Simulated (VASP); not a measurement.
# NiO2 (Cmcm) in VASP: a series of runs

Runs on NiO2. Level: PBEsol. Tasks: single point.

Everything below comes from runs of VASP 6.6.1. Logs are shortened: lines on timing, memory, paths and dates and some standing lists are left out, and cuts for length are marked.

## 1. The cell of the first run

Symmetry: Cmcm, No. 63, orthorhombic system. The conventional cell has a = 2.783 Å, b = 4.724 Å, c = 10.843 Å, α = 90.00°, β = 90.00°, γ = 90.00°. Ni (site symmetry 2/m) has 6 O at 1.83 to 1.85 Å within 2.4 Å. Within 2.5 Å of O (site symmetry m) lie 3 Ni at 1.83 to 1.85 Å and 3 O at 2.44 to 2.46 Å.

## 2. Single point, PBEsol (strain -0.0200 x Voigt [0, 1, 0, 0, 0, 0])

File INCAR:

```
PREC     = Accurate       # precision mode
ENCUT    = 700            # plane-wave cutoff, eV
EDIFF    = 1E-6           # SCF threshold, eV
ISMEAR   = 0              # smearing method
SIGMA    = 0.05           # smearing width, eV
LREAL    = F              # projectors in reciprocal space
LASPH    = T              # aspherical terms in the spheres
NELM     = 120            # most SCF steps
ALGO     = Normal         # electronic algorithm
ISIF     = 2              # what is computed and relaxed
LWAVE    = F              # write WAVECAR
LCHARG   = F              # write CHGCAR
GGA      = PS             # functional
NBANDS   = 39             # bands
GGA_COMPAT= F
```

File KPOINTS:

```
Automatic mesh
0
Gamma
  12 12 4
```

File POSCAR:

```
NiO2
1.0
    2.7833395248      0.0000000000      0.0000000000
   -1.3916697624      2.3622338811      0.0000000000
    0.0000000000      0.0000000000     10.8430490062
Ni O
2 4
Direct
    0.0000000000      0.0000000000      0.0000000000
    0.0000000000      0.0000000000      0.5000000000
    0.6666666667      0.3333333333      0.0860929541
    0.6666666667      0.3333333333      0.4139070459
    0.3333333333      0.6666666667      0.9139070459
    0.3333333333      0.6666666667      0.5860929541
```

Potentials or basis: VASP PAW PBE potentials, release 64 (Ni_sv_GW, O).

On the command line:

```
cat potpaw_PBE.64/Ni_sv_GW/POTCAR potpaw_PBE.64/O/POTCAR > POTCAR
mpirun -np 1 vasp_std > vasp.out
```

OUTCAR:

```text
PREC = Accurate
   ENCUT = 700
   EDIFF = 1E-6
   ISMEAR = 0
   LREAL = F
   LASPH = T
   NELM = 120
   ISIF = 2
   GGA = PS

 ion  position               nearest neighbor table
   1  0.000  0.000  0.000-   5 1.83   3 1.83   5 1.85   3 1.85   3 1.85   5 1.85
   2  0.000  0.000  0.500-   6 1.83   4 1.83   6 1.85   4 1.85   4 1.85   6 1.85
   3  0.667  0.333  0.086-   1 1.83   1 1.85   1 1.85
   4  0.667  0.333  0.414-   2 1.83   2 1.85   2 1.85
   5  0.333  0.667  0.914-   1 1.83   1 1.85   1 1.85
   6  0.333  0.667  0.586-   2 1.83   2 1.85   2 1.85

  Warning from LATTYP: Monoclinic adjustment (A1->A3, A2->A1, A3->A2)!
  LATTYP: Found a base centered orthorhombic cell.
 ALAT       =     2.7833395248
 B/A-ratio  =     1.6974097914
 C/A-ratio  =     3.8956975639

  Lattice vectors:

 A1 = (   1.3916697624,  -2.3622338811,   0.0000000000)
 A2 = (   1.3916697624,   2.3622338811,   0.0000000000)
 A3 = (   0.0000000000,   0.0000000000,  10.8430490062)

Analysis of symmetry for initial positions (statically):
=====================================================================
 Subroutine PRICEL returns:
 Original cell was already a primitive cell.

 Routine SETGRP: Setting up the symmetry group for a
 base centered orthorhombic supercell.

 Subroutine GETGRP returns: Found  8 space group operations
 (whereof  4 operations were pure point group operations)
 out of a pool of  8 trial point group operations.

The static configuration has the point symmetry C_2h.
 The point group associated with its full space group is D_2h.

Analysis of symmetry for dynamics (positions and initial velocities):
=====================================================================
 Subroutine PRICEL returns:
 Original cell was already a primitive cell.

 Routine SETGRP: Setting up the symmetry group for a
 base centered orthorhombic supercell.

 Subroutine GETGRP returns: Found  8 space group operations
 (whereof  4 operations were pure point group operations)
 out of a pool of  8 trial point group operations.

The dynamic configuration has the point symmetry C_2h.
 The point group associated with its full space group is D_2h.

 Subroutine INISYM returns: Found  8 space group operations
 (whereof  4 operations are pure point group operations),
 and found     1 'primitive' translations

----------------------------------------------------------------------------------------

                                     Primitive cell

  volume of cell :      71.2920
[... 100 lines left out ...]
   NSW    =      0    number of steps for IOM
   IBRION =     -1    ionic relax: 0-MD 1-quasi-New 2-CG
   NFREE  =      0    steps in history (QN), initial steepest desc. (CG)
   ISIF   =      2    stress and relaxation
   ISYM   =      2    0-nonsym 1-usesym 2-fastsym
   POTIM  = 0.5000    time-step for ionic-motion
   TEBEG  =    0.0;   TEEND  =   0.0 temperature during run
   PSTRESS=    0.0 pullay stress
   NELECT =      60.0000    total number of electrons
   NUPDOWN=      -1.0000    fix difference up-down
   EMIN   =  10.00;   EMAX   =-10.00  energy-range for DOS
   EFERMI =   0.00;   METHOD = LEGACY
   ISMEAR =     0;   SIGMA  =   0.05  broadening in eV -4-tet -1-fermi 0-gaus
   EFERMI_NEDOS =   21; number of points for ismear=-14 and -15
   IALGO  =     38    algorithm
   IMIX   =      4    mixing-type and parameters
     AMIX     =   0.40;   BMIX     =  1.00
     AMIX_MAG =   1.60;   BMIX_MAG =  1.00
  volume/ion in A,a.u.               =      11.88        80.18
  Fermi-wavevector in a.u.,A,eV,Ry     =   1.545652  2.920859 32.504868  2.389040
  Thomas-Fermi vector in A             =   2.651000
   LORBIT       =      0    0 simple, 1 ext, 2 COOP (PROOUT), +10 PAW based schemes
   GGA     = PS    functional components
   LHFCALC =     F    Hartree Fock is set to
   AEXX    =    0.0000 exact exchange contribution
   IVDW    =     0    specifies the selected vdW correction
   LEPSILON=     F    determine dielectric tensor
   LRPA    =     F    only Hartree local field effects (RPA)
 non-spin polarized calculation
 Gauss-broadening in eV      SIGMA  =   0.05
  energy-cutoff  :      700.00
  volume of cell :       71.29
 maximum number of plane-waves:      3027
   NGX = 13   NGY = 11   NGZ = 47

 number of electron      60.0000049 magnetization

 Free energy of the ion-electron system (eV)
  ---------------------------------------------------
  ext. energy  EPLUGINS =         0.00000000
  ---------------------------------------------------
  free energy    TOTEN  =       -39.52285912 eV

  energy without entropy =      -39.52285912  energy(sigma->0) =      -39.52285912

 E-fermi :   1.0536     XC(G=0): -10.0447

 val. band max:        0.8480549091   @ k =   0.0833   0.0833   0.0000
 cond. band min:       2.0226363754   @ k =   0.2500  -0.0000   0.0000
 fundamental gap:      1.1745814662
 Fermi energy:         1.0536461283

 k-point     1 :       0.0000    0.0000    0.0000
  band No.  band energies     occupation
      1    -103.0969      2.00000
      2    -103.0963      2.00000
      3     -63.6730      2.00000
      4     -63.6727      2.00000
      5     -63.6715      2.00000
      6     -63.6713      2.00000
[... 997 lines left out ...]
     38      14.8092      0.00000
     39      15.1322      0.00000

 [... further k-points ...]

------------------------ aborting loop because EDIFF is reached ----------------------------------------

  FORCE on cell =-STRESS in cart. coord.  units (eV):
  Direction    XX          YY          ZZ          XY          YZ          ZX
  --------------------------------------------------------------------------------------
  -------------------------------------------------------------------------------------
  Total        1.0402086      3.4325744      0.6206770      0.0000000     -0.0000000      0.0000000
  in kB       23.3770940     77.1418482     13.9487653      0.0000000     -0.0000000      0.0000000
  external PRESSURE =      38.1559025 kB  Pullay stress =       0.0000000 kB

 VOLUME and BASIS-vectors are now :
 -----------------------------------------------------------------------------
  energy-cutoff  :      700.00
  volume of cell :       71.29
      direct lattice vectors                 reciprocal lattice vectors
     2.783339525  0.000000000  0.000000000     0.359280638  0.211664054  0.000000000
    -1.391669762  2.362233881  0.000000000     0.000000000  0.423328108  0.000000000
     0.000000000  0.000000000 10.843049006     0.000000000  0.000000000  0.092224982

 POSITION                                       TOTAL-FORCE (eV/Angst)
 -----------------------------------------------------------------------------------
      0.00000      0.00000      0.00000         0.000000      0.000000      0.000000
      0.00000      0.00000      5.42152         0.000000      0.000000      0.000000
      1.39167      0.78741      0.93351         0.000000     -0.131718      0.311125
      1.39167      0.78741      4.48801         0.000000     -0.131718     -0.311125
     -0.00000      1.57482      9.90954         0.000000      0.131718     -0.311125
     -0.00000      1.57482      6.35503         0.000000      0.131718      0.311125
 -----------------------------------------------------------------------------------
    total drift:                               -0.000000      0.000000      0.000000

  FREE ENERGIE OF THE ION-ELECTRON SYSTEM (eV)
  ---------------------------------------------------
  free  energy   TOTEN  =       -39.5228591236 eV

  energy  without entropy=      -39.5228591236  energy(sigma->0) =      -39.52285912
```

Run time: 10 min. Hardware: 1 thread of Intel Xeon Platinum 8488C (Sapphire Rapids), shared host; peak memory 0.6 GiB.

What came out:

```yaml
Free_energy: -39.5229 eV
Pressure: 3.8 GPa
Largest_force: 0.338 eV/Å
Band_gap_on_the_k_mesh: 1.17 eV (least direct gap 1.43 eV)
```

Forces in eV/Å, atoms in the order of the input:
```
Ni   0.000  0.000  0.000
Ni   0.000  0.000  0.000
O    0.000 -0.132  0.311
O    0.000 -0.132 -0.311
O    0.000  0.132 -0.311
O    0.000  0.132  0.311
```

Caveat: the cell differs from its parent crystal (strain -0.0200 x Voigt [0, 1, 0, 0, 0, 0]); the stress differs along the axes, from 1 to 8 GPa; the PAW data sets were made with another functional, which shifts forces and pressure a little; the run has no spin polarisation.

## 3. Single point, PBEsol (strain -0.0100 x Voigt [0, 1, 0, 0, 0, 0])

File INCAR:

```
ALGO     = Normal         # electronic algorithm
EDIFF    = 1E-6           # SCF threshold, eV
ENCUT    = 700            # plane-wave cutoff, eV
GGA      = PS             # functional
GGA_COMPAT= F            
ISIF     = 2              # what is computed and relaxed
ISMEAR   = 0              # smearing method
LASPH    = T              # aspherical terms in the spheres
LCHARG   = F              # write CHGCAR
LREAL    = F              # projectors in reciprocal space
LWAVE    = F              # write WAVECAR
NBANDS   = 39             # bands
NELM     = 120            # most SCF steps
PREC     = Accurate       # precision mode
SIGMA    = 0.05           # smearing width, eV
```

File KPOINTS:

```
k-points
0
Gamma
  12 12 4
```

POSCAR, as its differences from that of step 2:

```diff
@@ -3,3 +3,3 @@
     2.7833395248      0.0000000000      0.0000000000
-   -1.3916697624      2.3622338811      0.0000000000
+   -1.3916697624      2.3863383085      0.0000000000
     0.0000000000      0.0000000000     10.8430490062
```

Potentials or basis: VASP PAW PBE potentials, release 64 (Ni_sv_GW, O).

On the command line:

```
cat potpaw_PBE.64/Ni_sv_GW/POTCAR potpaw_PBE.64/O/POTCAR > POTCAR
mpirun -np 1 vasp_std > vasp.out
```

It took 10 min on 1 thread of Intel Xeon Platinum 8488C (Sapphire Rapids), shared host; peak memory 0.61 GiB.

The run converged. Its results:

- Free energy: -39.5541 eV
- Pressure: 2.1 GPa
- Largest force: 0.183 eV/Å
- Band gap on the k mesh: 1.16 eV (least direct gap 1.41 eV)

Forces on the atoms (eV/Å):
```
Ni   0.000  0.000  0.000
Ni   0.000  0.000  0.000
O    0.000 -0.059  0.173
O    0.000 -0.059 -0.173
O    0.000  0.059 -0.173
O    0.000  0.059  0.173
```

Stress tensor (GPa, compression positive):
```
1.48 0.00 0.00
0.00 4.07 0.00
0.00 0.00 0.73
```

Levels at points of the mesh, in eV from the valence-band top:
| k point | band 27 | band 28 | band 29 | band 30 | band 31 | band 32 | band 33 | band 34 |
| --- | --- | --- | --- | --- | --- | --- | --- | --- |
| (0.00, 0.00, 0.00) | -1.06 | -1.05 | -0.22 | -0.08 | 2.40 | 2.41 | 2.43 | 2.44 |
| (0.50, 0.00, 0.00) | -1.63 | -1.62 | -1.01 | -0.98 | 1.68 | 1.79 | 2.31 | 2.32 |
| (0.00, 0.50, 0.00) | -1.65 | -1.63 | -0.98 | -0.95 | 1.72 | 1.83 | 2.27 | 2.29 |
| (0.00, 0.00, 0.50) | -1.06 | -1.06 | -0.13 | -0.13 | 2.40 | 2.40 | 2.44 | 2.44 |
| (0.50, 0.00, 0.50) | -1.62 | -1.62 | -1.00 | -1.00 | 1.74 | 1.74 | 2.31 | 2.31 |
| (0.00, 0.50, 0.50) | -1.64 | -1.64 | -0.96 | -0.96 | 1.78 | 1.78 | 2.28 | 2.28 |

Caveat: the cell differs from its parent crystal (strain -0.0100 x Voigt [0, 1, 0, 0, 0, 0]); the PAW data sets were made with another functional, which shifts forces and pressure a little; the run has no spin polarisation. Spin polarisation is off, so any magnetic state and its effect on volume and gap are missing.

## 4. Single point, PBEsol (strain +0.0200 x Voigt [0, 1, 0, 0, 0, 0])

File INCAR:

```
SYSTEM = NiO2
  PREC = Accurate
  ENCUT = 700
  EDIFF = 1E-6
  ISMEAR = 0
  SIGMA = 0.05
  LREAL = .FALSE.
  LASPH = .TRUE.
  NELM = 120
  ALGO = Normal
  ISIF = 2
  LWAVE = .FALSE.
  LCHARG = .FALSE.
  GGA = PS
  NBANDS = 39
  GGA_COMPAT = .FALSE.
```

File KPOINTS:

```
Automatic mesh
0
G
  12 12 4
  0 0 0
```

POSCAR, as its differences from that of step 3:

```diff
@@ -3,3 +3,3 @@
     2.7833395248      0.0000000000      0.0000000000
-   -1.3916697624      2.3863383085      0.0000000000
+   -1.3916697624      2.4586515906      0.0000000000
     0.0000000000      0.0000000000     10.8430490062
```

On the command line:

```
cat potpaw_PBE.64/Ni_sv_GW/POTCAR potpaw_PBE.64/O/POTCAR > POTCAR
mpirun -np 1 vasp_std > vasp.out
```

It took 14 min on 1 thread of Intel Xeon Platinum 8259CL at 2.50GHz (Skylake/Cascade Lake), shared host; peak memory 0.62 GiB.

Results (log left out):

- Free energy: -39.5435 eV
- Pressure: -3.7 GPa
- Largest force: 0.213 eV/Å
- Band gap on the k mesh: 1.06 eV (least direct gap 1.33 eV)

Forces in eV/Å, atoms in the order of the input:
```
Ni   0.000  0.000  0.000
Ni   0.000  0.000  0.000
O    0.000  0.084 -0.196
O    0.000  0.084  0.196
O    0.000 -0.084  0.196
O    0.000 -0.084 -0.196
```

Stress tensor (GPa, compression positive):
```
-2.12  0.00  0.00
 0.00 -6.70  0.00
 0.00  0.00 -2.23
```

Levels at points of the mesh, in eV from the valence-band top:
```tsv
k point	band 28	band 29	band 30	band 31	band 32	band 33
(0.00, 0.00, 0.00)	-1.03	-0.20	-0.07	2.27	2.28	2.33
(0.50, 0.00, 0.00)	-1.57	-0.96	-0.94	1.59	1.71	2.18
(0.00, 0.50, 0.00)	-1.55	-1.03	-1.01	1.52	1.64	2.23
(0.00, 0.00, 0.50)	-1.03	-0.13	-0.13	2.28	2.28	2.34
(0.50, 0.00, 0.50)	-1.57	-0.95	-0.95	1.65	1.65	2.18
(0.00, 0.50, 0.50)	-1.56	-1.02	-1.02	1.58	1.58	2.24
```

Caveat: the cell differs from its parent crystal (strain +0.0200 x Voigt [0, 1, 0, 0, 0, 0]); the cell stands under tension; the PAW data sets were made with another functional, which shifts forces and pressure a little; the run has no spin polarisation. A k mesh can miss the band edges.

(Continued in part 2 of 2.)
